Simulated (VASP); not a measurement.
# Zr3N2 (R-3c) in VASP: single point with PBEsol

Aim: the single point of Zr3N2 with PBEsol.

Everything below comes from runs of VASP 6.6.1. Logs are shortened: lines on timing, memory, paths and dates and some standing lists are left out, and cuts for length are marked.

## 1. The cell of the first run

Symmetry: R-3c, No. 167, trigonal system. Conventional cell: a = 5.599 Å, b = 5.599 Å, c = 16.360 Å, α = 90.00°, β = 90.00°, γ = 120.00°. Zr (site symmetry 2) has 4 N at 2.28 to 2.33 Å within 3.0 Å. Within 3.0 Å of N (site symmetry 3) lie 6 Zr at 2.28 to 2.33 Å and 1 N at 2.90 Å.

## 2. Single point, PBEsol (strain +0.000 along x and y, +0.050 along z)

INCAR reads:

```
SYSTEM = Zr3N2
ALGO = Fast
EDIFF = 1E-6
ENCUT = 520
GGA = PS
ISIF = 2
ISMEAR = 0
LASPH = .TRUE.
LCHARG = .FALSE.
LREAL = .FALSE.
LWAVE = .FALSE.
NBANDS = 57
NELM = 60
PREC = Accurate
SIGMA = 0.15
```

KPOINTS reads:

```
k-points
0
G
  12 12 12
  0 0 0
```

POSCAR reads:

```
Zr3N2
1.0
    2.7994692366      1.6162743173      5.4533543340
   -2.7994692366      1.6162743173      5.4533543340
    0.0000000000     -3.2325486347      5.4533543340
Zr N
6 4
Direct
    0.4249855957      0.0750144043      0.7500000000
    0.0750144043      0.7500000000      0.4249855957
    0.7500000000      0.4249855957      0.0750144043
    0.2500000000      0.5750144043      0.9249855957
    0.9249855957      0.2500000000      0.5750144043
    0.5750144043      0.9249855957      0.2500000000
    0.3386685654      0.3386685654      0.3386685654
    0.1613314346      0.1613314346      0.1613314346
    0.8386685654      0.8386685654      0.8386685654
    0.6613314346      0.6613314346      0.6613314346
```

Potentials or basis: VASP PAW PBE potentials, release 64 (Zr_sv, N).

On the command line:

```console
$ cat potpaw_PBE.64/Zr_sv/POTCAR potpaw_PBE.64/N/POTCAR > POTCAR
$ mpirun -np 1 vasp_std > vasp.out
```

OUTCAR:

```text
SYSTEM = Zr3N2
   EDIFF = 1E-6
   ENCUT = 520
   GGA = PS
   ISIF = 2
   ISMEAR = 0
   LASPH = .TRUE.
   LREAL = .FALSE.
   NELM = 60
   PREC = Accurate

 ion  position               nearest neighbor table
   1  0.425  0.075  0.750-   7 2.28   8 2.28   9 2.33  10 2.33   2 3.15   3 3.15   3 3.27   2 3.27
                             2 3.27   3 3.27   6 3.28   6 3.28   4 3.32   5 3.32   4 3.32   5 3.32
   2  0.075  0.750  0.425-   8 2.28   7 2.28  10 2.33   9 2.33   3 3.15   1 3.15   1 3.27   3 3.27
                             3 3.27   1 3.27   5 3.28   5 3.28   6 3.32   6 3.32   4 3.32   4 3.32
   3  0.750  0.425  0.075-   7 2.28   8 2.28   9 2.33  10 2.33   2 3.15   1 3.15   1 3.27   2 3.27
                             2 3.27   1 3.27   4 3.28   4 3.28   6 3.32   6 3.32   5 3.32   5 3.32
   4  0.250  0.575  0.925-  10 2.28   9 2.28   8 2.33   7 2.33   5 3.15   6 3.15   6 3.27   5 3.27
                             5 3.27   6 3.27   3 3.28   3 3.28   1 3.32   1 3.32   2 3.32   2 3.32
   5  0.925  0.250  0.575-   9 2.28  10 2.28   7 2.33   8 2.33   4 3.15   6 3.15   6 3.27   4 3.27
                             4 3.27   6 3.27   2 3.28   2 3.28   1 3.32   1 3.32   3 3.32   3 3.32
   6  0.575  0.925  0.250-   9 2.28  10 2.28   7 2.33   8 2.33   4 3.15   5 3.15   5 3.27   4 3.27
                             5 3.27   4 3.27   1 3.28   1 3.28   2 3.32   3 3.32   3 3.32   2 3.32
   7  0.339  0.339  0.339-   3 2.28   2 2.28   1 2.28   5 2.33   6 2.33   4 2.33
   8  0.161  0.161  0.161-   2 2.28   3 2.28   1 2.28   4 2.33   6 2.33   5 2.33
   9  0.839  0.839  0.839-   5 2.28   4 2.28   6 2.28   3 2.33   1 2.33   2 2.33
  10  0.661  0.661  0.661-   4 2.28   5 2.28   6 2.28   2 2.33   1 2.33   3 2.33

  LATTYP: Found a trigonal (rhomboedric) cell.
 ALAT       =     6.3394356348
 COS(alpha) =     0.6099859963

  Lattice vectors:

 A1 = (   2.7994692366,   1.6162743173,   5.4533543340)
 A2 = (  -2.7994692366,   1.6162743173,   5.4533543340)
 A3 = (   0.0000000000,  -3.2325486347,   5.4533543340)

Analysis of symmetry for initial positions (statically):
=====================================================================
 Subroutine PRICEL returns:
 Original cell was already a primitive cell.

 Routine SETGRP: Setting up the symmetry group for a
 trigonal (rhombohedral) supercell.

 Subroutine GETGRP returns: Found 12 space group operations
 (whereof  6 operations were pure point group operations)
 out of a pool of 12 trial point group operations.

The static configuration has the point symmetry S_6 .
 The point group associated with its full space group is D_3d.

Analysis of symmetry for dynamics (positions and initial velocities):
=====================================================================
 Subroutine PRICEL returns:
 Original cell was already a primitive cell.

 Routine SETGRP: Setting up the symmetry group for a
 trigonal (rhombohedral) supercell.

 Subroutine GETGRP returns: Found 12 space group operations
 (whereof  6 operations were pure point group operations)
 out of a pool of 12 trial point group operations.

The dynamic configuration has the point symmetry S_6 .
 The point group associated with its full space group is D_3d.

 Subroutine INISYM returns: Found 12 space group operations
 (whereof  6 operations are pure point group operations),
 and found     1 'primitive' translations

----------------------------------------------------------------------------------------

                                     Primitive cell

  volume of cell :     148.0491

  direct lattice vectors                    reciprocal lattice vectors
     2.799469237  1.616274317  5.453354334     0.178605285  0.103117809  0.061124459
    -2.799469237  1.616274317  5.453354334    -0.178605285  0.103117809  0.061124459
     0.000000000 -3.232548635  5.453354334     0.000000000 -0.206235618  0.061124459

  length of vectors
     6.339435635  6.339435635  6.339435635     0.215103068  0.215103068  0.215103068

  position of ions in fractional coordinates (direct lattice)
     0.424985596  0.075014404  0.750000000
     0.075014404  0.750000000  0.424985596
     0.750000000  0.424985596  0.075014404
     0.250000000  0.575014404  0.924985596
     0.924985596  0.250000000  0.575014404
     0.575014404  0.924985596  0.250000000
     0.338668565  0.338668565  0.338668565
     0.161331435  0.161331435  0.161331435
     0.838668565  0.838668565  0.838668565
     0.661331435  0.661331435  0.661331435

  ion indices of the primitive-cell ions
   primitive index   ion index
                 1           1
                 2           2
                 3           3
                 4           4
                 5           5
                 6           6
                 7           7
                 8           8
                 9           9
                10          10

----------------------------------------------------------------------------------------

 KPOINTS: k-points

Automatic generation of k-mesh.
 Grid dimensions read from file:
 generate k-points for:   12   12   12

 Generating k-lattice:

  Cartesian coordinates                     Fractional coordinates (reciprocal lattice)
     0.014883774  0.008593151  0.005093705     0.083333333 -0.000000000  0.000000000
    -0.014883774  0.008593151  0.005093705    -0.000000000  0.083333333  0.000000000
     0.000000000 -0.017186302  0.005093705     0.000000000  0.000000000  0.083333333

  Length of vectors
     0.017925256  0.017925256  0.017925256

  Shift w.r.t. Gamma in fractional coordinates (k-lattice)
     0.000000000  0.000000000  0.000000000

 Subroutine IBZKPT returns following result:
 ===========================================

 Found    189 irreducible k-points:

 Following reciprocal coordinates:
            Coordinates               Weight
  0.000000  0.000000  0.000000      1.000000
  0.083333  0.000000 -0.000000      6.000000
  0.166667  0.000000 -0.000000      6.000000
  0.250000  0.000000  0.000000      6.000000
  0.333333  0.000000 -0.000000      6.000000
  0.416667 -0.000000  0.000000      6.000000
[... 16 lines left out ...]
  0.500000  0.166667 -0.000000     12.000000
 -0.416667  0.166667 -0.000000     12.000000
 [... further k-points ...]
   k-points           NKPTS =    189   k-points in BZ     NKDIM =    189   number of bands    NBANDS=     57
   number of dos      NEDOS =    301   number of ions     NIONS =     10
   total plane-waves  NPLWV = 110592
   dimension x,y,z NGX =    48 NGY =   48 NGZ =   48
   dimension x,y,z NGXF=    96 NGYF=   96 NGZF=   96
   ions per type =               6   4
   NGX,Y,Z   is equivalent  to a cutoff of  12.59, 12.59, 12.59 a.u.
   NGXF,Y,Z  is equivalent  to a cutoff of  25.18, 25.18, 25.18 a.u.
 SYSTEM =  Zr3N2
   PREC   = accura    normal or accurate (medium, high low for compatibility)
   ISTART =      0    job   : 0-new  1-cont  2-samecut
   ICHARG =      2    charge: 1-file 2-atom 10-const
   ISPIN  =      1    spin polarized calculation?
   LNONCOLLINEAR =      F non collinear calculations
   LSORBIT =      F    spin-orbit coupling
   LASPH  =      T    aspherical Exc in radial PAW
   ENCUT  =  520.0 eV  38.22 Ry    6.18 a.u.  11.79 11.79 11.79*2*pi/ulx,y,z
   NELM   =     60;   NELMIN=  2; NELMDL= -5     # of ELM steps
   EDIFF  = 0.1E-05   stopping-criterion for ELM
   LREAL  =      F    real-space projection
   EDIFFG = 0.1E-04   stopping-criterion for IOM
   NSW    =      0    number of steps for IOM
   IBRION =     -1    ionic relax: 0-MD 1-quasi-New 2-CG
   NFREE  =      0    steps in history (QN), initial steepest desc. (CG)
   ISIF   =      2    stress and relaxation
   ISYM   =      2    0-nonsym 1-usesym 2-fastsym
   POTIM  = 0.5000    time-step for ionic-motion
   TEBEG  =    0.0;   TEEND  =   0.0 temperature during run
   PSTRESS=    0.0 pullay stress
   NELECT =      92.0000    total number of electrons
   NUPDOWN=      -1.0000    fix difference up-down
   EMIN   =  10.00;   EMAX   =-10.00  energy-range for DOS
   EFERMI =   0.00;   METHOD = LEGACY
   ISMEAR =     0;   SIGMA  =   0.15  broadening in eV -4-tet -1-fermi 0-gaus
   EFERMI_NEDOS =   21; number of points for ismear=-14 and -15
   IALGO  =     68    algorithm
   IMIX   =      4    mixing-type and parameters
     AMIX     =   0.40;   BMIX     =  1.00
     AMIX_MAG =   1.60;   BMIX_MAG =  1.00
  volume/ion in A,a.u.               =      14.80        99.91
  Fermi-wavevector in a.u.,A,eV,Ry     =   1.397019  2.639982 26.553960  1.951661
  Thomas-Fermi vector in A             =   2.520316
   LORBIT       =      0    0 simple, 1 ext, 2 COOP (PROOUT), +10 PAW based schemes
   GGA     = PS    functional components
   LHFCALC =     F    Hartree Fock is set to
   AEXX    =    0.0000 exact exchange contribution
   IVDW    =     0    specifies the selected vdW correction
   LEPSILON=     F    determine dielectric tensor
   LRPA    =     F    only Hartree local field effects (RPA)
 non-spin polarized calculation
 RMM-DIIS sequential band-by-band and
 Gauss-broadening in eV      SIGMA  =   0.15
  energy-cutoff  :      520.00
  volume of cell :      148.05
 maximum number of plane-waves:      4034
   NGX = 23   NGY = 23   NGZ = 23

 number of electron      92.0000002 magnetization

 Free energy of the ion-electron system (eV)
  ---------------------------------------------------
  ext. energy  EPLUGINS =         0.00000000
  ---------------------------------------------------
  free energy    TOTEN  =      -104.39362836 eV

  energy without entropy =     -104.34612847  energy(sigma->0) =     -104.36987841

 E-fermi :   9.8076     XC(G=0): -12.0220

 val. band max:        9.8073350766   @ k =  -0.4167   0.4167   0.0000
 cond. band min:       9.8125268163   @ k =  -0.4167   0.1667   0.0833
 fundamental gap:      0.0051917397
 Fermi energy:         9.8075684838

 k-point     1 :       0.0000    0.0000    0.0000
  band No.  band energies     occupation
      1     -38.8406      2.00000
      2     -38.7312      2.00000
      3     -38.6829      2.00000
      4     -38.6829      2.00000
      5     -38.6756      2.00000
      6     -38.6756      2.00000
[... 1429 lines left out ...]
     56      13.3905      0.00000
     57      13.8806      0.00000

 [... further k-points ...]

------------------------ aborting loop because EDIFF is reached ----------------------------------------

  FORCE on cell =-STRESS in cart. coord.  units (eV):
  Direction    XX          YY          ZZ          XY          YZ          ZX
  --------------------------------------------------------------------------------------
  -------------------------------------------------------------------------------------
  Total       -4.8758828     -4.8758828    -15.7195002     -0.0000000      0.0000000      0.0000000
  in kB      -52.7664774    -52.7664774   -170.1153795     -0.0000000      0.0000000      0.0000000
  external PRESSURE =     -91.8827781 kB  Pullay stress =       0.0000000 kB

 VOLUME and BASIS-vectors are now :
 -----------------------------------------------------------------------------
  energy-cutoff  :      520.00
  volume of cell :      148.05
      direct lattice vectors                 reciprocal lattice vectors
     2.799469237  1.616274317  5.453354334     0.178605285  0.103117809  0.061124459
    -2.799469237  1.616274317  5.453354334    -0.178605285  0.103117809  0.061124459
     0.000000000 -3.232548635  5.453354334     0.000000000 -0.206235618  0.061124459

 POSITION                                       TOTAL-FORCE (eV/Angst)
 -----------------------------------------------------------------------------------
      0.97973     -1.61627      6.81669         0.164768     -0.000000      0.000000
     -1.88960     -0.04034      6.81669        -0.082384     -0.142694      0.000000
      0.90987      1.65661      6.81669        -0.082384      0.142694      0.000000
     -0.90987     -1.65661      9.54337         0.082384     -0.142694      0.000000
      1.88960      0.04034      9.54337         0.082384      0.142694      0.000000
     -0.97973      1.61627      9.54337        -0.164768      0.000000     -0.000000
      0.00000     -0.00000      5.54064         0.000000      0.000000     -0.201762
      0.00000     -0.00000      2.63939         0.000000     -0.000000      0.201762
      0.00000     -0.00000     13.72067         0.000000      0.000000     -0.201762
      0.00000     -0.00000     10.81942         0.000000     -0.000000      0.201762
 -----------------------------------------------------------------------------------
    total drift:                               -0.000000     -0.000000      0.000000

  FREE ENERGIE OF THE ION-ELECTRON SYSTEM (eV)
  ---------------------------------------------------
  free  energy   TOTEN  =      -104.3936283593 eV

  energy  without entropy=     -104.3461284671  energy(sigma->0) =     -104.36987841
```

Run time: 2.5 h. Hardware: 1 thread of Oxide Virtual Turin-like, shared host; peak memory 1.1 GiB.

Results:

* Free energy: -104.3936 eV
* Pressure: -9.2 GPa
* Largest force: 0.202 eV/Å
* Band gap on the k mesh: zero (bands 46 and 47 overlap by 0.57 eV)

Forces on the atoms (eV/Å):
```
Zr   0.165  0.000  0.000
Zr  -0.082 -0.143  0.000
Zr  -0.082  0.143  0.000
Zr   0.082 -0.143  0.000
Zr   0.082  0.143  0.000
Zr  -0.165  0.000  0.000
N    0.000  0.000 -0.202
N    0.000  0.000  0.202
N    0.000  0.000 -0.202
N    0.000  0.000  0.202
```

Stress tensor (GPa, compression positive):
```
 -5.28   0.00   0.00
  0.00  -5.28   0.00
  0.00   0.00 -17.01
```

Caveat: the cell differs from its parent crystal (strain +0.000 along x and y, +0.050 along z); the stress differs along the axes, from -17 to -5 GPa; the PAW data sets were made with another functional, which shifts forces and pressure a little.
